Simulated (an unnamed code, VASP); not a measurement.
# Two plane-wave programs on Mo3P3H

The input INCAR:

```
SYSTEM = Mo3P3H
PREC = Accurate ; ENCUT = 400
EDIFF = 1E-6 ; ISMEAR = 0
SIGMA = 0.1 ; LREAL = .FALSE.
LASPH = .TRUE. ; NELM = 120
ALGO = Normal ; ISIF = 2
LWAVE = .FALSE. ; LCHARG = .FALSE.
LDIPOL = .TRUE. ; IDIPOL = 3
DIPOL = 0.5 0.5 0.485 ; GGA = PS
NBANDS = 38 ; GGA_COMPAT = .FALSE.
NELMDL = -8
```

The input KPOINTS:

```
Automatic mesh
0
G
  9 9 1
  0 0 0
```

The input POSCAR:

```
Mo3P3H
1.0
    3.1741350969      0.0000000000      0.0000000000
    0.0000000000      3.2062346803      0.0000000000
    0.0000000000      0.0000000000     25.4789215952
Mo P H
3 3 1
Direct
    0.0000000000      0.5000000000      0.3336090960
    0.0000000000      0.0000000000      0.4425886174
    0.0000000000      0.5000000000      0.5501261364
    0.5000000000      0.0000000000      0.3699356032
    0.5000000000      0.5000000000      0.4792943049
    0.5000000000      0.0000000000      0.5907329554
    0.5000000000      0.0000000000      0.6253827917
```

Input for the unnamed code:

```yaml
crystal:
  lattice:
    - [3.1741350969, 0.0, 0.0]
    - [0.0, 3.2062346803, 0.0]
    - [0.0, 0.0, 25.4789215952]
  atoms:
    - { symbol: Mo, position: [0.0, 0.5, 0.333609096] }
    - { symbol: P, position: [0.5, 0.0, 0.3699356032] }
    - { symbol: Mo, position: [0.0, 0.0, 0.4425886174] }
    - { symbol: P, position: [0.5, 0.5, 0.4792943049] }
    - { symbol: Mo, position: [0.0, 0.5, 0.5501261364] }
    - { symbol: P, position: [0.5, 0.0, 0.5907329554] }
    - { symbol: H, position: [0.5, 0.0, 0.6253827917] }
basis:
  ecutwfc: 420
kpoints:
  mp_grid: { grid: [9, 9, 1] }
hamiltonian:
  xc: pbesol
scf:
  occupations: { method: gaussian, width: 0.1 }
output:
  forces: true
  stress: true
  eigenvalues: true
  write_density: true
  write_potential: true
  elf: true
  volumetric_format: npy
efield:
  axis: 3
  dipole_correction: true
  ramp_width: 0.04
```

Alike in both runs: task single point; functional PBEsol; k mesh 9 × 9 × 1; occupations gaussian, width 0.1 eV; no spin polarisation.

```csv
,VASP,unnamed code
version,VASP 6.6.1,unnamed code
potentials or method,"VASP PAW PBE potentials, release 64 (Mo_sv, P, H)","scalar-relativistic, plane waves, PAW"
plane-wave cutoff (eV),400,420
valence electrons in the cell,58,58
```

|  | VASP | unnamed code | unnamed code less VASP |
| --- | --- | --- | --- |
| gap on the k mesh at the Fermi level (eV) | none | none | - |
| rms of the force components (eV/Å) | 13.610 | 14.643 | +1.0336 |

VASP's potentials were made for PBE, not for PBEsol. A gap of «none» marks a metal or a gap that the smearing closes. The unnamed code's warnings: xc potential rough in thin density.

Cost of the runs:

- unnamed code: 4.6 s of wall time on 2 threads of an AMD EPYC 9R45 (Zen 5), started by `dft run input.yaml --threads 2 --pin off --max-ram 5120MiB --backend cpu --events-out ev --progress --plain --runs-dir out`.

Each time is that of a single run on a shared host, so it is rough. A time includes anything else that the run computed. The unnamed code was a development build. These times show the scale of the cost.
